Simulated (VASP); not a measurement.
# CdGa2O2 (P-3m1) in VASP: a series of runs

Runs on CdGa2O2. Level: PBE. Tasks: relaxation of cell and atoms, single point.

Program: VASP 6.6.1. These are calculated values, not measurements. Logs are shortened: lines on timing, memory, paths and dates and some standing lists are left out, and cuts for length are marked.

### 1 The cell of the first run

The structure is trigonal, space group P-3m1 (No. 164). Conventional cell: a = 3.350 Å, b = 3.350 Å, c = 7.770 Å, α = 90.00°, β = 90.00°, γ = 120.00°. Within 3.4 Å of Cd (site symmetry -3m) lie 6 O at 2.34 Å and 6 Ga at 3.21 Å and 6 Cd at 3.35 Å. Ga (site symmetry 3m) has 3 O at 2.30 Å within 3.0 Å. O (site symmetry 3m) has 3 Ga at 2.30 Å and 3 Cd at 2.34 Å within 3.0 Å.

### 2 Relaxation of cell and atoms, PBE

File INCAR:

```
SYSTEM = CdGa2O2
ALGO     = Normal         ! electronic algorithm
EDIFF    = 1E-7           ! SCF threshold, eV
EDIFFG   = -0.08          ! ionic threshold
ENCUT    = 600            ! plane-wave cutoff, eV
GGA      = PE             ! functional
GGA_COMPAT= .FALSE.      
IBRION   = 2              ! ionic algorithm
ISIF     = 3              ! what is computed and relaxed
ISMEAR   = 0              ! smearing method
LASPH    = .TRUE.         ! aspherical terms in the spheres
LCHARG   = .FALSE.        ! write CHGCAR
LREAL    = .FALSE.        ! projectors in reciprocal space
LWAVE    = .FALSE.        ! write WAVECAR
NELM     = 120            ! most SCF steps
NELMIN   = 4            
NSW      = 36             ! ionic steps
PREC     = Accurate       ! precision mode
SIGMA    = 0.15           ! smearing width, eV
```

File KPOINTS:

```
k-points
0
G
  4 4 2
  0 0 0
```

File POSCAR:

```
CdGa2O2
1.0
    3.3500000000      0.0000000000      0.0000000000
   -1.6750000000      2.9011851000      0.0000000000
    0.0000000000      0.0000000000      7.7700000000
Cd Ga O
1 2 2
Direct
    0.0000000000      0.0000000000      0.0000000000
    0.3333333300      0.6666666700      0.6700000000
    0.6666666700      0.3333333300      0.3300000000
    0.6666666700      0.3333333300      0.8300000000
    0.3333333300      0.6666666700      0.1700000000
```

Potentials or basis: VASP PAW PBE potentials, release 64 (Cd, Ga_d, O).

Run with:

```
$ cat potpaw_PBE.64/Cd/POTCAR potpaw_PBE.64/Ga_d/POTCAR potpaw_PBE.64/O/POTCAR > POTCAR
$ mpirun -np 1 vasp_std > vasp.out
```

OUTCAR:

```text
SYSTEM = CdGa2O2
   EDIFF = 1E-7
   EDIFFG = -0.08
   ENCUT = 600
   GGA = PE
   IBRION = 2
   ISIF = 3
   ISMEAR = 0
   LASPH = .TRUE.
   LREAL = .FALSE.
   NELM = 120
   NELMIN = 4
   NSW = 36
   PREC = Accurate

 ion  position               nearest neighbor table
   1  0.000  0.000  0.000-   4 2.34   5 2.34   5 2.34   4 2.34   4 2.34   5 2.34   2 3.21   3 3.21
                             2 3.21   3 3.21   2 3.21   3 3.21
   2  0.333  0.667  0.670-   4 2.30   4 2.30   4 2.30   1 3.21   1 3.21   1 3.21
   3  0.667  0.333  0.330-   5 2.30   5 2.30   5 2.30   1 3.21   1 3.21   1 3.21
   4  0.667  0.333  0.830-   2 2.30   2 2.30   2 2.30   1 2.34   1 2.34   1 2.34
   5  0.333  0.667  0.170-   3 2.30   3 2.30   3 2.30   1 2.34   1 2.34   1 2.34

  LATTYP: Found a hexagonal cell.
 ALAT       =     3.3500000000
 C/A-ratio  =     2.3194029851

  Lattice vectors:

 A1 = (   3.3500000000,   0.0000000000,   0.0000000000)
 A2 = (  -1.6750000000,   2.9011851000,   0.0000000000)
 A3 = (   0.0000000000,   0.0000000000,   7.7700000000)

Analysis of symmetry for initial positions (statically):
=====================================================================
 Subroutine PRICEL returns:
 Original cell was already a primitive cell.

 Routine SETGRP: Setting up the symmetry group for a
 hexagonal supercell.

 Subroutine GETGRP returns: Found 12 space group operations
 (whereof 12 operations were pure point group operations)
 out of a pool of 24 trial point group operations.

The static configuration has the point symmetry D_3d.

Analysis of symmetry for dynamics (positions and initial velocities):
=====================================================================
 Subroutine PRICEL returns:
 Original cell was already a primitive cell.

 Routine SETGRP: Setting up the symmetry group for a
 hexagonal supercell.

 Subroutine GETGRP returns: Found 12 space group operations
 (whereof 12 operations were pure point group operations)
 out of a pool of 24 trial point group operations.

The dynamic configuration has the point symmetry D_3d.

 Subroutine INISYM returns: Found 12 space group operations
 (whereof 12 operations are pure point group operations),
 and found     1 'primitive' translations

----------------------------------------------------------------------------------------

                                     Primitive cell

  volume of cell :      75.5164

  direct lattice vectors                    reciprocal lattice vectors
     3.350000000  0.000000000  0.000000000     0.298507463  0.172343364  0.000000000
    -1.675000000  2.901185100  0.000000000     0.000000000  0.344686728  0.000000000
     0.000000000  0.000000000  7.770000000     0.000000000  0.000000000  0.128700129

  length of vectors
     3.350000000  3.349999998  7.770000000     0.344686728  0.344686728  0.128700129

  position of ions in fractional coordinates (direct lattice)
     0.000000000  0.000000000  0.000000000
     0.333333330  0.666666670  0.670000000
     0.666666670  0.333333330  0.330000000
     0.666666670  0.333333330  0.830000000
     0.333333330  0.666666670  0.170000000

  ion indices of the primitive-cell ions
   primitive index   ion index
                 1           1
                 2           2
                 3           3
                 4           4
                 5           5

----------------------------------------------------------------------------------------

 KPOINTS: k-points

Automatic generation of k-mesh.
 Grid dimensions read from file:
 generate k-points for:    4    4    2

 Generating k-lattice:

  Cartesian coordinates                     Fractional coordinates (reciprocal lattice)
     0.074626866  0.043085841  0.000000000     0.250000000  0.000000000  0.000000000
     0.000000000  0.086171682  0.000000000     0.000000000  0.250000000  0.000000000
     0.000000000  0.000000000  0.064350064     0.000000000  0.000000000  0.500000000

  Length of vectors
     0.086171682  0.086171682  0.064350064

  Shift w.r.t. Gamma in fractional coordinates (k-lattice)
     0.000000000  0.000000000  0.000000000

 Subroutine IBZKPT returns following result:
 ===========================================

 Found      8 irreducible k-points:

 Following reciprocal coordinates:
            Coordinates               Weight
  0.000000  0.000000  0.000000      1.000000
  0.250000  0.000000  0.000000      6.000000
  0.500000  0.000000  0.000000      3.000000
  0.250000  0.250000  0.000000      6.000000
  0.000000  0.000000  0.500000      1.000000
  0.250000  0.000000  0.500000      6.000000
  0.500000  0.000000  0.500000      3.000000
  0.250000  0.250000  0.500000      6.000000
   k-points           NKPTS =      8   k-points in BZ     NKDIM =      8   number of bands    NBANDS=     30
   number of dos      NEDOS =    301   number of ions     NIONS =      5
   total plane-waves  NPLWV =  50176
   dimension x,y,z NGX =    28 NGY =   28 NGZ =   64
   dimension x,y,z NGXF=    56 NGYF=   56 NGZF=  128
   ions per type =               1   2   2
   NGX,Y,Z   is equivalent  to a cutoff of  13.90, 13.90, 13.69 a.u.
   NGXF,Y,Z  is equivalent  to a cutoff of  27.79, 27.79, 27.39 a.u.
 SYSTEM =  CdGa2O2
   PREC   = accura    normal or accurate (medium, high low for compatibility)
   ISTART =      0    job   : 0-new  1-cont  2-samecut
   ICHARG =      2    charge: 1-file 2-atom 10-const
   ISPIN  =      1    spin polarized calculation?
   LNONCOLLINEAR =      F non collinear calculations
   LSORBIT =      F    spin-orbit coupling
   LASPH  =      T    aspherical Exc in radial PAW
   ENCUT  =  600.0 eV  44.10 Ry    6.64 a.u.   6.69  6.69 15.52*2*pi/ulx,y,z
   NELM   =    120;   NELMIN=  4; NELMDL= -5     # of ELM steps
   EDIFF  = 0.1E-06   stopping-criterion for ELM
   LREAL  =      F    real-space projection
   EDIFFG = -.8E-01   stopping-criterion for IOM
   NSW    =     36    number of steps for IOM
   IBRION =      2    ionic relax: 0-MD 1-quasi-New 2-CG
   NFREE  =      1    steps in history (QN), initial steepest desc. (CG)
   ISIF   =      3    stress and relaxation
   ISYM   =      2    0-nonsym 1-usesym 2-fastsym
   POTIM  = 0.5000    time-step for ionic-motion
   TEBEG  =    0.0;   TEEND  =   0.0 temperature during run
   PSTRESS=    0.0 pullay stress
   NELECT =      50.0000    total number of electrons
   NUPDOWN=      -1.0000    fix difference up-down
   EMIN   =  10.00;   EMAX   =-10.00  energy-range for DOS
   EFERMI =   0.00;   METHOD = LEGACY
   ISMEAR =     0;   SIGMA  =   0.15  broadening in eV -4-tet -1-fermi 0-gaus
   EFERMI_NEDOS =   21; number of points for ismear=-14 and -15
   IALGO  =     38    algorithm
   IMIX   =      4    mixing-type and parameters
     AMIX     =   0.40;   BMIX     =  1.00
     AMIX_MAG =   1.60;   BMIX_MAG =  1.00
  volume/ion in A,a.u.               =      15.10       101.92
  Fermi-wavevector in a.u.,A,eV,Ry     =   1.426870  2.696393 27.700891  2.035958
  Thomas-Fermi vector in A             =   2.547101
   LORBIT       =      0    0 simple, 1 ext, 2 COOP (PROOUT), +10 PAW based schemes
   GGA     = PE    functional components
   LHFCALC =     F    Hartree Fock is set to
   AEXX    =    0.0000 exact exchange contribution
   IVDW    =     0    specifies the selected vdW correction
   LEPSILON=     F    determine dielectric tensor
   LRPA    =     F    only Hartree local field effects (RPA)
 conjugate gradient relaxation of ions
 non-spin polarized calculation
 Gauss-broadening in eV      SIGMA  =   0.15
  energy-cutoff  :      600.00
  volume of cell :       75.52
 maximum number of plane-waves:      2551
 NGX is ok and might be reduce to    28

--------------------------------------- Ionic step        1  -------------------------------------------

 number of electron      50.0000002 magnetization

 Free energy of the ion-electron system (eV)
  ---------------------------------------------------
  ext. energy  EPLUGINS =         0.00000000
  ---------------------------------------------------
  free energy    TOTEN  =       -20.06141114 eV

  energy without entropy =      -20.04913278  energy(sigma->0) =      -20.05527196

------------------------ aborting loop because EDIFF is reached ----------------------------------------

  FORCE on cell =-STRESS in cart. coord.  units (eV):
  Direction    XX          YY          ZZ          XY          YZ          ZX
  --------------------------------------------------------------------------------------
  -------------------------------------------------------------------------------------
  Total        1.0432120      1.0432120      3.9366460      0.0000000      0.0000000      0.0000000
  in kB       22.1330827     22.1330827     83.5209990      0.0000000      0.0000000      0.0000000
  external PRESSURE =      42.5957215 kB  Pullay stress =       0.0000000 kB

 VOLUME and BASIS-vectors are now :
 -----------------------------------------------------------------------------
  energy-cutoff  :      600.00
  volume of cell :       75.52
      direct lattice vectors                 reciprocal lattice vectors
     3.350000000  0.000000000  0.000000000     0.298507463  0.172343364  0.000000000
    -1.675000000  2.901185100  0.000000000     0.000000000  0.344686728  0.000000000
     0.000000000  0.000000000  7.770000000     0.000000000  0.000000000  0.128700129
[... 196 lines left out ...]
 POSITION                                       TOTAL-FORCE (eV/Angst)
 -----------------------------------------------------------------------------------
      3.26883      0.00000      8.33591        -0.000000      0.000000     -0.000000
     -0.00000      1.88726      5.52069         0.000000     -0.000000      0.162869
      1.63441      0.94363      2.81522        -0.000000      0.000000     -0.162869
      1.63441      0.94363      6.88349        -0.000000     -0.000000     -0.137244
     -0.00000      1.88726      1.45242         0.000000      0.000000      0.137244
 -----------------------------------------------------------------------------------
    total drift:                                0.000000      0.000000      0.000000

  FREE ENERGIE OF THE ION-ELECTRON SYSTEM (eV)
  ---------------------------------------------------
  free  energy   TOTEN  =       -20.2254104670 eV

  energy  without entropy=      -20.2142016076  energy(sigma->0) =      -20.21980604

--------------------------------------- Ionic step        7  -------------------------------------------

 number of electron      49.9999990 magnetization

 Free energy of the ion-electron system (eV)
  ---------------------------------------------------
  ext. energy  EPLUGINS =         0.00000000
  ---------------------------------------------------
  free energy    TOTEN  =       -20.22838431 eV

  energy without entropy =      -20.21784777  energy(sigma->0) =      -20.22311604

 E-fermi :   3.9473     XC(G=0): -10.8692

 val. band max:        3.8410629381   @ k =   0.2500   0.2500   0.5000
 cond. band min:       4.7950794927   @ k =   0.5000   0.0000   0.5000
 fundamental gap:      0.9540165545
 Fermi energy:         3.9472563622

 k-point     1 :       0.0000    0.0000    0.0000
  band No.  band energies     occupation
      1     -14.8189      2.00000
      2     -14.5048      2.00000
      3     -10.5199      2.00000
      4     -10.5199      2.00000
      5     -10.5129      2.00000
      6     -10.5129      2.00000
[... 275 lines left out ...]
 POSITION                                       TOTAL-FORCE (eV/Angst)
 -----------------------------------------------------------------------------------
     -0.00000      0.00000      0.00000        -0.000000      0.000000      0.000000
     -0.00000      1.88290      5.52177        -0.000000      0.000000     -0.004225
      1.63064      0.94145      2.80024         0.000000     -0.000000      0.004225
      1.63064      0.94145      6.86226        -0.000000     -0.000000     -0.015905
     -0.00000      1.88290      1.45975         0.000000      0.000000      0.015905
 -----------------------------------------------------------------------------------
    total drift:                                0.000000      0.000000     -0.000000

  FREE ENERGIE OF THE ION-ELECTRON SYSTEM (eV)
  ---------------------------------------------------
  free  energy   TOTEN  =       -20.2283843082 eV

  energy  without entropy=      -20.2178477713  energy(sigma->0) =      -20.22311604

 reached required accuracy - stopping structural energy minimisation
```

It took 2.5 min on 1 thread of Intel Xeon (Emerald Rapids), shared host; peak memory 0.23 GiB.

What came out:

```
Free energy                           : -20.2284 eV
Relaxed volume                        : 15.33 Å³/atom
Relaxed cell                          : a = 3.261 Å, b = 3.261 Å, c = 8.322 Å, α = 90.00°, β = 90.00°, γ = 120.00°
Space group after relaxing (to 0.1 Å) : P-3m1 (No. 164)
Energy gained by relaxing             : 33.4 meV/atom
Ionic steps                           : 7
Pressure after relaxing               : 0.4 GPa
Largest force after relaxing          : 0.016 eV/Å
Band gap on the k mesh                : zero (bands 25 and 26 overlap by 0.18 eV)
```

Forces in eV/Å, atoms in the order of the input:
```
Cd   0.000  0.000  0.000
Ga   0.000  0.000 -0.004
Ga   0.000  0.000  0.004
O    0.000  0.000 -0.016
O    0.000  0.000  0.016
```

Step by step:
| step | energy change (eV) | largest force (eV/Å) | pressure (GPa) | volume (Å³) |
| --- | --- | --- | --- | --- |
| 1 | 0.0000 | 0.7159 | 4.26 | 75.52 |
| 2 | -0.1020 | 0.1506 | -1.74 | 79.97 |
| 3 | -0.1023 | 0.1517 | -1.45 | 79.72 |
| 4 | -0.1360 | 0.1461 | -1.08 | 78.89 |
| 5 | -0.1637 | 0.1443 | -0.38 | 77.33 |
| 6 | -0.1640 | 0.1629 | -0.29 | 77.14 |
| 7 | -0.1670 | 0.0159 | 0.43 | 76.65 |

Final structure:
```
Cd Ga O
1.0
     3.26129    0.00000    0.00000
    -1.63064    2.82436    0.00000
     0.00000    0.00000    8.32201
Cd Ga O
1 2 2
Cartesian
  0.0000 0.0000 0.0000
  0.0000 1.8829 5.5218
  1.6306 0.9415 2.8002
  1.6306 0.9415 6.8623
  0.0000 1.8829 1.4597
```

Caveat: the k points lie up to 0.56 Å⁻¹ apart in the final cell.

### 3 Relaxation of cell and atoms, PBE

This run uses another cell than the first one, of 14.05 Å³/atom.

File INCAR:

```
ALGO = Normal
EDIFF = 1E-7
EDIFFG = -0.08
ENCUT = 600
GGA = PE
GGA_COMPAT = False
IBRION = 2
ISIF = 3
ISMEAR = 0
LASPH = True
LCHARG = False
LREAL = False
LWAVE = False
NELM = 120
NELMIN = 4
NSW = 36
PREC = Accurate
SIGMA = 0.15
```

File KPOINTS:

```
k-points
0
Gamma
  4 4 2
```

File POSCAR:

```
CdGa2O2
1.0
    3.6061300100      0.0000000000      0.0000000000
   -1.8030650100      3.1230002000      0.0000000000
    0.0000000000      0.0000000000      6.2371768200
Cd Ga O
1 2 2
Direct
    0.0000000000      0.0000000000      0.0000000000
    0.6666666700      0.3333333300      0.7187402800
    0.3333333300      0.6666666700      0.2812597200
    0.3333333300      0.6666666700      0.6291214800
    0.6666666700      0.3333333300      0.3708785200
```

Potentials or basis: VASP PAW PBE potentials, release 64 (Cd, Ga_d, O).

Run with:

```
$ cat potpaw_PBE.64/Cd/POTCAR potpaw_PBE.64/Ga_d/POTCAR potpaw_PBE.64/O/POTCAR > POTCAR
$ mpirun -np 1 vasp_std > vasp.out
```

Wall time 7.2 min (1 thread of Intel Xeon 8481C, shared host); peak memory 0.22 GiB.

It converged, with:

```yaml
Free_energy: -21.4105 eV
Relaxed_volume: 14.44 Å³/atom
Relaxed_cell: a = 3.157 Å, b = 3.157 Å, c = 8.370 Å, α = 90.00°, β = 90.00°, γ = 120.00°
Space_group_after_relaxing_to_0.1_Å: P-3m1 (No. 164)
Energy_gained_by_relaxing: 308.3 meV/atom
Ionic_steps: 20
Pressure_after_relaxing: 0.0 GPa
Largest_force_after_relaxing: 0.052 eV/Å
Band_gap_on_the_k_mesh: zero (bands 25 and 26 overlap by 0.58 eV)
```

Forces on the atoms (eV/Å):
```
Cd   0.000  0.000  0.000
Ga   0.000  0.000  0.052
Ga   0.000  0.000 -0.052
O    0.000  0.000  0.045
O    0.000  0.000 -0.045
```

Stress tensor (GPa, compression positive):
```
 0.09  0.00  0.00
 0.00  0.09  0.00
 0.00  0.00 -0.25
```

The path:
```csv
step,energy change (eV),largest force (eV/Å),pressure (GPa),volume (Å³)
1,0.0000,2.5194,2.21,70.24
2,-0.5823,1.2274,0.46,72.20
3,-0.8286,0.8893,0.62,74.16
4,-0.8353,0.9347,0.90,74.59
5,-1.0503,0.4256,-1.08,76.35
6,-1.1955,0.6338,-3.89,79.17
7,-1.2769,0.7426,-0.88,76.46
8,-1.2769,0.7390,-1.02,76.56
9,-1.3357,0.5049,-0.53,75.54
10,-1.3690,0.7299,0.83,73.88
11,-1.4099,0.4121,-0.28,73.78
12,-1.4352,0.0867,-1.79,73.62
13,-1.4675,0.1076,0.08,71.92
14,-1.4780,0.1584,2.09,70.39
15,-1.5086,0.1708,2.22,70.34
16,-1.5200,0.1926,2.71,70.21
17,-1.5216,0.1880,2.55,70.25
18,-1.5382,0.2315,-0.54,72.28
19,-1.5383,0.2288,-0.34,72.15
20,-1.5415,0.0522,-0.02,72.22
```

Final structure:
```xyz
5
Lattice="3.1566 0.0000 0.0000 -1.5783 2.7337 0.0000 0.0000 0.0000 8.3699" Properties=species:S:1:pos:R:3 pbc="T T T"
Cd    0.0000    0.0000    0.0000
Ga    1.5783    0.9112    5.9230
Ga    0.0000    1.8224    2.4469
O     0.0000    1.8224    5.2358
O     1.5783    0.9112    3.1341
```

Levels at points of the mesh, in eV from the Fermi level:
| k point | band 22 | band 23 | band 24 | band 25 | band 26 | band 27 | band 28 | band 29 |
| --- | --- | --- | --- | --- | --- | --- | --- | --- |
| (0.00, 0.00, 0.00) | -3.97 | -3.65 | -3.65 | -1.23 | -0.68 | 2.42 | 6.05 | 8.71 |
| (0.50, 0.00, 0.00) | -4.55 | -4.12 | -1.88 | -1.56 | 0.59 | 0.98 | 3.23 | 5.18 |
| (0.00, 0.00, 0.50) | -3.65 | -3.65 | -3.57 | -3.06 | 0.86 | 2.17 | 5.59 | 8.93 |
| (0.50, 0.00, 0.50) | -4.45 | -4.30 | -2.32 | -1.63 | 1.02 | 1.08 | 3.19 | 4.91 |

Caveat: the k points lie up to 0.57 Å⁻¹ apart in the final cell, too coarse for converged energies and pressures of a metal; a cell axis changed by over 15 % at a fixed basis, so the end point is rough; the relaxation stopped at a loose force limit of 0.08 eV/Å, so its end isn't a converged minimum.

(Part 1 of 2 ends here.)

The gap in the log of VASP goes by the Fermi energy; the results here count the filled bands.